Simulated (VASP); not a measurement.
# W2Cl3 (Pm-3m) in VASP: single point with PBE

Aim: the single point of W2Cl3 with PBE.

All numbers are computed with VASP 6.6.1; they aren't measurements. Logs are shortened: lines on timing, memory, paths and dates and some standing lists are left out, and cuts for length are marked.

### Step 1. The cell of the first run

Symmetry: Pm-3m, No. 221, cubic system. The conventional cell has a = 4.730 Å, b = 4.730 Å, c = 4.730 Å, α = 90.00°, β = 90.00°, γ = 90.00°. W (site symmetry m-3m) has 12 Cl at 3.34 Å and 8 W at 4.10 Å within 4.4 Å. Within 3.1 Å of W (site symmetry m-3m) lie 6 Cl at 2.37 Å. Cl (site symmetry 4/mmm) has 2 W at 2.37 Å within 3.1 Å.

The cell was generated, and may not be a known phase.

### Step 2. Single point, PBE

Contents of INCAR:

```
ALGO = Normal
EDIFF = 1E-6
ENCUT = 500
GGA = PE
GGA_COMPAT = F
ISIF = 2
ISMEAR = 0
LASPH = T
LCHARG = T
LELF = T
LREAL = F
LVHAR = T
LWAVE = F
NBANDS = 32
NELM = 120
PREC = Accurate
SIGMA = 0.2
```

Contents of KPOINTS:

```
k-points
0
Gamma
  3 3 3
```

Contents of POSCAR:

```
W2Cl3
1.0
    4.7301588872      0.0000000000      0.0000000000
    0.0000000000      4.7301588872      0.0000000000
    0.0000000000      0.0000000000      4.7301588872
W Cl
2 3
Direct
    0.5000000000      0.5000000000      0.5000000000
    0.0000000000      0.0000000000      0.0000000000
    0.5000000000      0.0000000000      0.0000000000
    0.0000000000      0.5000000000      0.0000000000
    0.0000000000      0.0000000000      0.5000000000
```

Potentials or basis: VASP PAW PBE potentials, release 64 (W_sv, Cl).

Launch:

```
$ cat potpaw_PBE.64/W_sv/POTCAR potpaw_PBE.64/Cl/POTCAR > POTCAR
$ mpirun -np 1 vasp_std > vasp.out
```

OUTCAR:

```text
EDIFF = 1E-6
   ENCUT = 500
   GGA = PE
   ISIF = 2
   ISMEAR = 0
   LASPH = T
   LREAL = F
   NELM = 120
   PREC = Accurate

 ion  position               nearest neighbor table
   1  0.500  0.500  0.500-
   2  0.000  0.000  0.000-   3 2.37   4 2.37   5 2.37   5 2.37   4 2.37   3 2.37
   3  0.500  0.000  0.000-   2 2.37   2 2.37
   4  0.000  0.500  0.000-   2 2.37   2 2.37
   5  0.000  0.000  0.500-   2 2.37   2 2.37

  LATTYP: Found a simple cubic cell.
 ALAT       =     4.7301588872

  Lattice vectors:

 A1 = (   4.7301588872,   0.0000000000,   0.0000000000)
 A2 = (   0.0000000000,   4.7301588872,   0.0000000000)
 A3 = (   0.0000000000,   0.0000000000,   4.7301588872)

Analysis of symmetry for initial positions (statically):
=====================================================================
 Subroutine PRICEL returns:
 Original cell was already a primitive cell.

 Routine SETGRP: Setting up the symmetry group for a
 simple cubic supercell.

 Subroutine GETGRP returns: Found 48 space group operations
 (whereof 48 operations were pure point group operations)
 out of a pool of 48 trial point group operations.

The static configuration has the point symmetry O_h .

Analysis of symmetry for dynamics (positions and initial velocities):
=====================================================================
 Subroutine PRICEL returns:
 Original cell was already a primitive cell.

 Routine SETGRP: Setting up the symmetry group for a
 simple cubic supercell.

 Subroutine GETGRP returns: Found 48 space group operations
 (whereof 48 operations were pure point group operations)
 out of a pool of 48 trial point group operations.

The dynamic configuration has the point symmetry O_h .

 Subroutine INISYM returns: Found 48 space group operations
 (whereof 48 operations are pure point group operations),
 and found     1 'primitive' translations

----------------------------------------------------------------------------------------

                                     Primitive cell

  volume of cell :     105.8345

  direct lattice vectors                    reciprocal lattice vectors
     4.730158887  0.000000000  0.000000000     0.211409389  0.000000000  0.000000000
     0.000000000  4.730158887  0.000000000     0.000000000  0.211409389  0.000000000
     0.000000000  0.000000000  4.730158887     0.000000000  0.000000000  0.211409389

  length of vectors
     4.730158887  4.730158887  4.730158887     0.211409389  0.211409389  0.211409389

  position of ions in fractional coordinates (direct lattice)
     0.500000000  0.500000000  0.500000000
     0.000000000  0.000000000  0.000000000
     0.500000000  0.000000000  0.000000000
     0.000000000  0.500000000  0.000000000
     0.000000000  0.000000000  0.500000000

  ion indices of the primitive-cell ions
   primitive index   ion index
                 1           1
                 2           2
                 3           3
                 4           4
                 5           5

----------------------------------------------------------------------------------------

 KPOINTS: k-points

Automatic generation of k-mesh.
 Grid dimensions read from file:
 generate k-points for:    3    3    3

 Generating k-lattice:

  Cartesian coordinates                     Fractional coordinates (reciprocal lattice)
     0.070469796  0.000000000  0.000000000     0.333333333  0.000000000  0.000000000
     0.000000000  0.070469796  0.000000000     0.000000000  0.333333333  0.000000000
     0.000000000  0.000000000  0.070469796     0.000000000  0.000000000  0.333333333

  Length of vectors
     0.070469796  0.070469796  0.070469796

  Shift w.r.t. Gamma in fractional coordinates (k-lattice)
     0.000000000  0.000000000  0.000000000

 Subroutine IBZKPT returns following result:
 ===========================================

 Found      4 irreducible k-points:

 Following reciprocal coordinates:
            Coordinates               Weight
  0.000000  0.000000  0.000000      1.000000
  0.333333  0.000000  0.000000      6.000000
  0.333333  0.333333  0.000000     12.000000
  0.333333  0.333333  0.333333      8.000000
   k-points           NKPTS =      4   k-points in BZ     NKDIM =      4   number of bands    NBANDS=     32
   number of dos      NEDOS =    301   number of ions     NIONS =      5
   total plane-waves  NPLWV =  46656
   dimension x,y,z NGX =    36 NGY =   36 NGZ =   36
   dimension x,y,z NGXF=    72 NGYF=   72 NGZF=   72
   ions per type =               2   3
   NGX,Y,Z   is equivalent  to a cutoff of  12.65, 12.65, 12.65 a.u.
   NGXF,Y,Z  is equivalent  to a cutoff of  25.31, 25.31, 25.31 a.u.
 SYSTEM =  unknown system
   PREC   = accura    normal or accurate (medium, high low for compatibility)
   ISTART =      0    job   : 0-new  1-cont  2-samecut
   ICHARG =      2    charge: 1-file 2-atom 10-const
   ISPIN  =      1    spin polarized calculation?
   LNONCOLLINEAR =      F non collinear calculations
   LSORBIT =      F    spin-orbit coupling
   LASPH  =      T    aspherical Exc in radial PAW
   ENCUT  =  500.0 eV  36.75 Ry    6.06 a.u.   8.62  8.62  8.62*2*pi/ulx,y,z
   NELM   =    120;   NELMIN=  2; NELMDL= -5     # of ELM steps
   EDIFF  = 0.1E-05   stopping-criterion for ELM
   LREAL  =      F    real-space projection
   EDIFFG = 0.1E-04   stopping-criterion for IOM
   NSW    =      0    number of steps for IOM
   IBRION =     -1    ionic relax: 0-MD 1-quasi-New 2-CG
   NFREE  =      0    steps in history (QN), initial steepest desc. (CG)
   ISIF   =      2    stress and relaxation
   ISYM   =      2    0-nonsym 1-usesym 2-fastsym
   POTIM  = 0.5000    time-step for ionic-motion
   TEBEG  =    0.0;   TEEND  =   0.0 temperature during run
   PSTRESS=    0.0 pullay stress
   NELECT =      49.0000    total number of electrons
   NUPDOWN=      -1.0000    fix difference up-down
   EMIN   =  10.00;   EMAX   =-10.00  energy-range for DOS
   EFERMI =   0.00;   METHOD = LEGACY
   ISMEAR =     0;   SIGMA  =   0.20  broadening in eV -4-tet -1-fermi 0-gaus
   EFERMI_NEDOS =   21; number of points for ismear=-14 and -15
   IALGO  =     38    algorithm
   IMIX   =      4    mixing-type and parameters
     AMIX     =   0.40;   BMIX     =  1.00
     AMIX_MAG =   1.60;   BMIX_MAG =  1.00
  volume/ion in A,a.u.               =      21.17       142.84
  Fermi-wavevector in a.u.,A,eV,Ry     =   1.266478  2.393297 21.823304  1.603968
  Thomas-Fermi vector in A             =   2.399677
   LORBIT       =      0    0 simple, 1 ext, 2 COOP (PROOUT), +10 PAW based schemes
   GGA     = PE    functional components
   LHFCALC =     F    Hartree Fock is set to
   AEXX    =    0.0000 exact exchange contribution
   IVDW    =     0    specifies the selected vdW correction
   LEPSILON=     F    determine dielectric tensor
   LRPA    =     F    only Hartree local field effects (RPA)
 non-spin polarized calculation
 Gauss-broadening in eV      SIGMA  =   0.20
  energy-cutoff  :      500.00
  volume of cell :      105.83
 maximum number of plane-waves:      2721
 NGX is ok and might be reduce to    36

 number of electron      48.9999989 magnetization

 Free energy of the ion-electron system (eV)
  ---------------------------------------------------
  ext. energy  EPLUGINS =         0.00000000
  ---------------------------------------------------
  free energy    TOTEN  =       -22.46447816 eV

  energy without entropy =      -22.28560027  energy(sigma->0) =      -22.37503921

 E-fermi :   6.3580     XC(G=0): -10.4279

 val. band max:        6.2853787446   @ k =   0.3333   0.0000   0.0000
 cond. band min:       6.4014281572   @ k =   0.0000   0.0000   0.0000
 fundamental gap:      0.1160494126
 Fermi energy:         6.3579737529

 k-point     1 :       0.0000    0.0000    0.0000
  band No.  band energies     occupation
      1     -68.4042      2.00000
      2     -68.3425      2.00000
      3     -32.7209      2.00000
      4     -32.7209      2.00000
      5     -32.7208      2.00000
      6     -32.4729      2.00000
[... 24 lines left out ...]
     31       6.6605      0.03242
     32       8.7378      0.00000

 k-point     2 :       0.3333    0.0000    0.0000
  band No.  band energies     occupation
      1     -68.4041      2.00000
      2     -68.3425      2.00000
      3     -32.7280      2.00000
      4     -32.7206      2.00000
      5     -32.7206      2.00000
      6     -32.4739      2.00000
[... 24 lines left out ...]
     31       7.5856      0.00000
     32      10.0706      0.00000

 k-point     3 :       0.3333    0.3333    0.0000
  band No.  band energies     occupation
      1     -68.4041      2.00000
      2     -68.3425      2.00000
      3     -32.7280      2.00000
      4     -32.7279      2.00000
      5     -32.7205      2.00000
      6     -32.4737      2.00000
[... 24 lines left out ...]
     31      10.2900      0.00000
     32      10.3694      0.00000

 k-point     4 :       0.3333    0.3333    0.3333
  band No.  band energies     occupation
      1     -68.4041      2.00000
      2     -68.3425      2.00000
      3     -32.7278      2.00000
      4     -32.7277      2.00000
      5     -32.7277      2.00000
      6     -32.4737      2.00000
[... 24 lines left out ...]
     31      10.2138      0.00000
     32      10.6385      0.00000

------------------------ aborting loop because EDIFF is reached ----------------------------------------

  FORCE on cell =-STRESS in cart. coord.  units (eV):
  Direction    XX          YY          ZZ          XY          YZ          ZX
  --------------------------------------------------------------------------------------
  -------------------------------------------------------------------------------------
  Total        0.3832876      0.3832876      0.3832876      0.0000000      0.0000000      0.0000000
  in kB        5.8024067      5.8024067      5.8024067      0.0000000      0.0000000      0.0000000
  external PRESSURE =       5.8024067 kB  Pullay stress =       0.0000000 kB

 VOLUME and BASIS-vectors are now :
 -----------------------------------------------------------------------------
  energy-cutoff  :      500.00
  volume of cell :      105.83
      direct lattice vectors                 reciprocal lattice vectors
     4.730158887  0.000000000  0.000000000     0.211409389  0.000000000  0.000000000
     0.000000000  4.730158887  0.000000000     0.000000000  0.211409389  0.000000000
     0.000000000  0.000000000  4.730158887     0.000000000  0.000000000  0.211409389

 POSITION                                       TOTAL-FORCE (eV/Angst)
 -----------------------------------------------------------------------------------
      2.36508      2.36508      2.36508         0.000000      0.000000      0.000000
      0.00000      0.00000      0.00000         0.000000      0.000000      0.000000
      2.36508      0.00000      0.00000         0.000000      0.000000      0.000000
      0.00000      2.36508      0.00000         0.000000      0.000000      0.000000
      0.00000      0.00000      2.36508         0.000000      0.000000      0.000000
 -----------------------------------------------------------------------------------
    total drift:                                0.000000      0.000000      0.000000

  FREE ENERGIE OF THE ION-ELECTRON SYSTEM (eV)
  ---------------------------------------------------
  free  energy   TOTEN  =       -22.4644781586 eV

  energy  without entropy=      -22.2856002697  energy(sigma->0) =      -22.37503921
```

Wall time 17 s (1 thread of Intel Xeon (Emerald Rapids), shared host); peak memory 0.2 GiB.

Results:

* Free energy: -22.4645 eV
* Pressure: 0.6 GPa
* Band gap on the k mesh: zero (an odd number of electrons rules out a gap without spin polarisation)

Levels at points of the mesh, in eV from the Fermi level:
| k point | band 22 | band 23 | band 24 | band 25 | band 26 | band 27 | band 28 | band 29 |
| --- | --- | --- | --- | --- | --- | --- | --- | --- |
| (0.00, 0.00, 0.00) | -2.03 | -2.03 | -1.77 | -0.83 | -0.83 | 0.04 | 0.04 | 0.04 |

Caveat: the k points lie up to 0.44 Å⁻¹ apart, too coarse for converged energies and pressures of a metal; spin-orbit coupling is left out, which moves the levels of the heavy elements; an odd number of electrons without spin polarisation forces a metal; a magnetic or distorted state may lie lower.

The gap in the log of VASP goes by the Fermi energy; the results here count the filled bands.